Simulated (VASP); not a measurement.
# BaTe: relaxation of cell and atoms with PBEsol

Crystal: BaTe.

```
Ba Te
1.0
     0.00000    3.53339    3.53339
     3.53339    0.00000    3.53339
     3.53339    3.53339    0.00000
Ba Te
1 1
Direct
  0.00000 0.00000 0.00000
  0.50000 0.50000 0.50000
```

| Item | Value |
| --- | --- |
| Program | VASP 6.6.1 |
| Task | relaxation of cell and atoms |
| Functional | PBEsol |
| Potentials or basis | VASP PAW PBE potentials, release 64 (Ba_sv, Te) |
| Cutoff | 600 eV |
| k mesh | 6 × 6 × 6 |
| Occupations | fermi-dirac, width 0.02 eV |
| Spin | no spin polarisation |
| Dipole correction | no |
| Further INCAR settings | ALGO = Normal; EDIFF = 1e-06; IBRION = 2; EDIFFG = -0.005; NSW = 80; ISIF = 3 |

```
Relaxed volume                        : 42.31 Å³/atom
Relaxed cell                          : a = 4.928 Å, b = 4.928 Å, c = 4.928 Å, α = 60.00°, β = 60.00°, γ = 60.00°
Space group after relaxing (to 0.1 Å) : Fm-3m (No. 225)
Energy gained by relaxing             : 7.1 meV/atom
Ionic steps                           : 3
Pressure after relaxing               : 0.0 GPa
Band gap on the k mesh                : 1.40 eV (least direct gap 1.79 eV)
```

The path:
| step | energy change (eV) | largest force (eV/Å) | pressure (GPa) | volume (Å³) |
| --- | --- | --- | --- | --- |
| 1 | 0.0000 | 0.0000 | -1.21 | 88.23 |
| 2 | -0.0137 | 0.0000 | 0.22 | 84.06 |
| 3 | -0.0141 | 0.0000 | 0.00 | 84.62 |

Final structure:
```
Ba Te
1.0
     0.00000    3.48453    3.48453
     3.48453    0.00000    3.48453
     3.48453    3.48453    0.00000
Ba Te
1 1
Direct
  0.00000 0.00000 0.00000
  0.50000 0.50000 0.50000
```

Levels at points of the mesh, in eV from the valence-band top:
```csv
k point,band 6,band 7,band 8,band 9,band 10,band 11
"(0.00, 0.00, 0.00)",0.00,0.00,0.00,2.80,2.86,2.86
"(0.50, 0.00, 0.00)",-2.32,-1.17,-1.17,4.09,4.73,4.88
"(0.50, 0.50, 0.00)",-1.16,-0.39,-0.39,1.40,4.44,4.59
```

Run time: 54 s on 1 thread of AMD EPYC 7R13 Processor (Zen 3) (shared host), peak memory 0.21 GiB.

Caveat: the PAW data sets were made with another functional, which shifts forces and pressure a little; spin-orbit coupling is left out, which moves the levels of the heavy elements. A k mesh can miss the band edges.
